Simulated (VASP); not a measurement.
# Be2H3O (P-4m2) in VASP: notebook

Be2H3O is run at these levels: PBE; tasks: relaxation of cell and atoms, single point.

Everything below comes from runs of VASP 6.6.1. Logs are shortened: lines on timing, memory, paths and dates and some standing lists are left out, and cuts for length are marked.

### Step 1. The cell of the first run

The structure is tetragonal, space group P-4m2 (No. 115). Conventional cell: a = 2.894 Å, b = 2.894 Å, c = 4.814 Å, α = 90.00°, β = 90.00°, γ = 90.00°. Be (site symmetry 2mm) has 7 H at 1.94 to 2.07 Å and 2 O at 1.94 Å within 2.6 Å. Within 2.6 Å of H (site symmetry -4m2) lie 4 Be at 1.94 Å and 4 O at 2.05 Å and 4 H at 2.13 Å. Within 2.7 Å of H (site symmetry 2mm) lie 5 Be at 1.97 to 2.07 Å and 6 H at 2.13 to 2.65 Å and 2 O at 2.13 Å. Within 2.6 Å of O (site symmetry -4m2) lie 4 Be at 1.94 Å and 8 H at 2.05 to 2.13 Å.

The cell was generated, and may not be a known phase.

### Step 2. Relaxation of cell and atoms, PBE

Input file INCAR:

```
  PREC = Accurate
  ENCUT = 600
  EDIFF = 1E-7
  ISMEAR = 0
  SIGMA = 0.2
  LREAL = F
  LASPH = T
  NELM = 120
  ALGO = Normal
  ISIF = 3
  LWAVE = F
  LCHARG = F
  GGA = PE
  IBRION = 2
  NSW = 36
  EDIFFG = -0.08
  GGA_COMPAT = F
  NELMIN = 4
```

Input file KPOINTS:

```
Automatic mesh
0
Gamma
  6 6 4
```

Input file POSCAR:

```
Be2H3O
1.0
    2.8942777300      0.0000000000      0.0000000000
    0.0000000000      2.8942777300      0.0000000000
    0.0000000000      0.0000000000      4.8144457400
Be H O
2 3 1
Direct
    0.5000000000      0.0000000000      0.2671410100
    0.0000000000      0.5000000000      0.7328589900
    0.0000000000      0.0000000000      0.0000000000
    0.5000000000      0.0000000000      0.6756250300
    0.0000000000      0.5000000000      0.3243749700
    0.5000000000      0.5000000000      0.0000000000
```

Potentials or basis: VASP PAW PBE potentials, release 64 (Be, H, O).

Command:

```sh
$ cat potpaw_PBE.64/Be/POTCAR potpaw_PBE.64/H/POTCAR potpaw_PBE.64/O/POTCAR > POTCAR
$ mpirun -np 1 vasp_std > vasp.out
```

OUTCAR:

```text
PREC = Accurate
   ENCUT = 600
   EDIFF = 1E-7
   ISMEAR = 0
   LREAL = F
   LASPH = T
   NELM = 120
   ISIF = 3
   GGA = PE
   IBRION = 2
   NSW = 36
   EDIFFG = -0.08
   NELMIN = 4

 ion  position               nearest neighbor table
   1  0.500  0.000  0.267-   6 1.94   6 1.94
   2  0.000  0.500  0.733-   6 1.94   6 1.94
   3  0.000  0.000  0.000-
   4  0.500  0.000  0.676-
   5  0.000  0.500  0.324-
   6  0.500  0.500  0.000-   1 1.94   2 1.94   1 1.94   2 1.94

  LATTYP: Found a simple tetragonal cell.
 ALAT       =     2.8942777300
 C/A-ratio  =     1.6634359896

  Lattice vectors:

 A1 = (   2.8942777300,   0.0000000000,   0.0000000000)
 A2 = (   0.0000000000,   2.8942777300,   0.0000000000)
 A3 = (   0.0000000000,   0.0000000000,   4.8144457400)

Analysis of symmetry for initial positions (statically):
=====================================================================
 Subroutine PRICEL returns:
 Original cell was already a primitive cell.

 Routine SETGRP: Setting up the symmetry group for a
 simple tetragonal supercell.

 Subroutine GETGRP returns: Found  8 space group operations
 (whereof  8 operations were pure point group operations)
 out of a pool of 16 trial point group operations.

The static configuration has the point symmetry D_2d.

Analysis of symmetry for dynamics (positions and initial velocities):
=====================================================================
 Subroutine PRICEL returns:
 Original cell was already a primitive cell.

 Routine SETGRP: Setting up the symmetry group for a
 simple tetragonal supercell.

 Subroutine GETGRP returns: Found  8 space group operations
 (whereof  8 operations were pure point group operations)
 out of a pool of 16 trial point group operations.

The dynamic configuration has the point symmetry D_2d.

 Subroutine INISYM returns: Found  8 space group operations
 (whereof  8 operations are pure point group operations),
 and found     1 'primitive' translations

----------------------------------------------------------------------------------------

                                     Primitive cell

  volume of cell :      40.3299

  direct lattice vectors                    reciprocal lattice vectors
     2.894277730  0.000000000  0.000000000     0.345509344  0.000000000  0.000000000
     0.000000000  2.894277730  0.000000000     0.000000000  0.345509344  0.000000000
     0.000000000  0.000000000  4.814445740     0.000000000  0.000000000  0.207708229

  length of vectors
[... 91 lines left out ...]
   LREAL  =      F    real-space projection
   EDIFFG = -.8E-01   stopping-criterion for IOM
   NSW    =     36    number of steps for IOM
   IBRION =      2    ionic relax: 0-MD 1-quasi-New 2-CG
   NFREE  =      1    steps in history (QN), initial steepest desc. (CG)
   ISIF   =      3    stress and relaxation
   ISYM   =      2    0-nonsym 1-usesym 2-fastsym
   POTIM  = 0.5000    time-step for ionic-motion
   TEBEG  =    0.0;   TEEND  =   0.0 temperature during run
   PSTRESS=    0.0 pullay stress
   NELECT =      13.0000    total number of electrons
   NUPDOWN=      -1.0000    fix difference up-down
   EMIN   =  10.00;   EMAX   =-10.00  energy-range for DOS
   EFERMI =   0.00;   METHOD = LEGACY
   ISMEAR =     0;   SIGMA  =   0.20  broadening in eV -4-tet -1-fermi 0-gaus
   EFERMI_NEDOS =   21; number of points for ismear=-14 and -15
   IALGO  =     38    algorithm
   IMIX   =      4    mixing-type and parameters
     AMIX     =   0.40;   BMIX     =  1.00
     AMIX_MAG =   1.60;   BMIX_MAG =  1.00
  volume/ion in A,a.u.               =       6.72        45.36
  Fermi-wavevector in a.u.,A,eV,Ry     =   1.122485  2.121188 17.142955  1.259972
  Thomas-Fermi vector in A             =   2.259145
   LORBIT       =      0    0 simple, 1 ext, 2 COOP (PROOUT), +10 PAW based schemes
   GGA     = PE    functional components
   LHFCALC =     F    Hartree Fock is set to
   AEXX    =    0.0000 exact exchange contribution
   IVDW    =     0    specifies the selected vdW correction
   LEPSILON=     F    determine dielectric tensor
   LRPA    =     F    only Hartree local field effects (RPA)
 conjugate gradient relaxation of ions
 non-spin polarized calculation
 Gauss-broadening in eV      SIGMA  =   0.20
  energy-cutoff  :      600.00
  volume of cell :       40.33
 maximum number of plane-waves:      1360
 NGX is ok and might be reduce to    24

--------------------------------------- Ionic step        1  -------------------------------------------

 number of electron      12.9999997 magnetization

 Free energy of the ion-electron system (eV)
  ---------------------------------------------------
  ext. energy  EPLUGINS =         0.00000000
  ---------------------------------------------------
  free energy    TOTEN  =       -21.41998395 eV

  energy without entropy =      -21.38275491  energy(sigma->0) =      -21.40136943

------------------------ aborting loop because EDIFF is reached ----------------------------------------

  FORCE on cell =-STRESS in cart. coord.  units (eV):
  Direction    XX          YY          ZZ          XY          YZ          ZX
  --------------------------------------------------------------------------------------
  -------------------------------------------------------------------------------------
  Total       -3.0472258     -3.0472258     -8.6944740      0.0000000      0.0000000      0.0000000
  in kB     -121.0566113   -121.0566113   -345.4038662      0.0000000      0.0000000      0.0000000
  external PRESSURE =    -195.8390296 kB  Pullay stress =       0.0000000 kB
[... 413 lines left out ...]
 k-point    24 :       0.5000    0.0000    0.5000
  band No.  band energies     occupation
      1     -16.1597      2.00000
      2      -5.7329      2.00000
      3      -3.2996      2.00000
      4      -1.5684      2.00000
      5      -1.3289      2.00000
      6       1.9536      0.97966
      7       2.6645      0.00000
      8       8.4305      0.00000
      9      10.2128      0.00000
     10      11.0797      0.00000

 [... further k-points ...]

[... ionic steps 4 to 12 ...]

--------------------------------------- Ionic step       13  -------------------------------------------

 number of electron      13.0000005 magnetization

------------------------ aborting loop because EDIFF is reached ----------------------------------------
[... 396 lines left out ...]
--------------------------------------- Ionic step       15  -------------------------------------------

 number of electron      13.0000007 magnetization

 Free energy of the ion-electron system (eV)
  ---------------------------------------------------
  ext. energy  EPLUGINS =         0.00000000
  ---------------------------------------------------
  free energy    TOTEN  =       -24.63548286 eV

  energy without entropy =      -24.59704506  energy(sigma->0) =      -24.61626396

 E-fermi :   1.1781     XC(G=0):  -9.4935

 val. band max:        1.1404098878   @ k =   0.3333   0.1667   0.2500
 cond. band min:       1.2221059809   @ k =   0.3333   0.0000   0.2500
 fundamental gap:      0.0816960931
 Fermi energy:         1.1780865294
[... 345 lines left out ...]
  FREE ENERGIE OF THE ION-ELECTRON SYSTEM (eV)
  ---------------------------------------------------
  free  energy   TOTEN  =       -24.6354828585 eV

  energy  without entropy=      -24.5970450599  energy(sigma->0) =      -24.61626396

 reached required accuracy - stopping structural energy minimisation
```

CONTCAR:

```text
Be2H3O
   1.00000000000000
     3.1056916248392819    0.0000000000000000    0.0000000000000000
     0.0000000000000000    3.1056916248392819    0.0000000000000000
    -0.0000000000000000    0.0000000000000000    4.3408235708491398
  Be              H               O
     2     3     1
Direct
     0.5000000000000000    0.0000000000000000    0.1355775403189925
     0.0000000000000000    0.5000000000000000    0.8644224596810074
     0.0000000000000000    0.0000000000000000    0.0000000000000000
     0.5000000000000000    0.0000000000000000    0.4838766022682057
     0.0000000000000000    0.5000000000000000    0.5161233977317943
     0.5000000000000000    0.5000000000000000    0.0000000000000000

  0.00000000E+00  0.00000000E+00  0.00000000E+00
  0.00000000E+00  0.00000000E+00  0.00000000E+00
  0.00000000E+00  0.00000000E+00  0.00000000E+00
  0.00000000E+00  0.00000000E+00  0.00000000E+00
  0.00000000E+00  0.00000000E+00  0.00000000E+00
  0.00000000E+00  0.00000000E+00  0.00000000E+00
```

Run time: 2 min. Hardware: 1 thread of Intel Xeon (Emerald Rapids), shared host; peak memory 0.16 GiB.

What came out:

```yaml
Free_energy: -24.6355 eV
Relaxed_volume: 6.98 Å³/atom
Relaxed_cell: a = 3.106 Å, b = 3.106 Å, c = 4.341 Å, α = 90.00°, β = 90.00°, γ = 90.00°
Space_group_after_relaxing_to_0.1_Å: P-4m2 (No. 115)
Energy_gained_by_relaxing: 535.9 meV/atom
Ionic_steps: 15
Pressure_after_relaxing: -1.0 GPa
Largest_force_after_relaxing: 0.063 eV/Å
Band_gap_on_the_k_mesh: zero (an odd number of electrons rules out a gap without spin polarisation)
```

Forces in eV/Å, atoms in the order of the input:
```
Be   0.000  0.000 -0.063
Be   0.000  0.000  0.063
H    0.000  0.000  0.000
H    0.000  0.000 -0.048
H    0.000  0.000  0.048
O    0.000  0.000  0.000
```

The path:
```
step  energy change (eV)  largest force (eV/Å)  pressure (GPa)  volume (Å³)
   1              0.0000                1.5772          -19.58        40.33
   2             -1.0059                1.7378           -8.34        35.69
   3             -1.5555                1.9058           19.31        30.33
   4             -2.1422                0.8131           23.22        30.20
   5             -2.1800                1.0194           26.29        30.11
   6             -2.6813                1.0675            8.68        33.97
   7             -2.8413                1.1362           -1.53        37.47
   8             -2.8498                1.1402           -3.35        38.29
   9             -3.0087                0.5938           -2.15        38.51
  10             -3.0255                0.7642           -1.12        38.61
  11             -3.0937                0.5481            1.54        38.35
  12             -3.1351                0.1969            5.91        37.97
  13             -3.1867                0.1219            2.70        39.54
  14             -3.1945                0.3147            1.05        40.54
  15             -3.2155                0.0633           -0.96        41.87
```

Final structure:
```xyz
6
Lattice="3.1057 0.0000 0.0000 0.0000 3.1057 0.0000 0.0000 0.0000 4.3408" Properties=species:S:1:pos:R:3 pbc="T T T"
Be    1.5528    0.0000    0.5885
Be    0.0000    1.5528    3.7523
H     0.0000    0.0000    0.0000
H     1.5528    0.0000    2.1004
H     0.0000    1.5528    2.2404
O     1.5528    1.5528    0.0000
```

Levels at points of the mesh, in eV from the Fermi level:
| k point | band 4 | band 5 | band 6 | band 7 | band 8 | band 9 |
| --- | --- | --- | --- | --- | --- | --- |
| (0.00, 0.00, 0.00) | -4.99 | -4.14 | -2.48 | 2.24 | 6.25 | 9.05 |
| (0.50, 0.00, 0.00) | -3.71 | -1.89 | -1.72 | 0.30 | 5.20 | 6.85 |
| (0.50, 0.50, 0.00) | -4.97 | -3.47 | -0.66 | -0.66 | 7.07 | 7.43 |
| (0.00, 0.00, 0.50) | -4.97 | -3.86 | -1.27 | 1.85 | 8.44 | 8.95 |
| (0.50, 0.00, 0.50) | -4.52 | -2.64 | -0.20 | 0.05 | 5.97 | 7.45 |
| (0.50, 0.50, 0.50) | -4.82 | -3.72 | -1.23 | -1.23 | 4.47 | 8.96 |

Caveat: the k points lie up to 0.36 Å⁻¹ apart in the final cell, too coarse for converged energies and pressures of a metal; an odd number of electrons without spin polarisation forces a metal; a magnetic or distorted state may lie lower; the relaxation stopped at a loose force limit of 0.08 eV/Å, so its end isn't a converged minimum.

(Part 1 of 2 ends here.)

The gap in the log of VASP goes by the Fermi energy; the results here count the filled bands.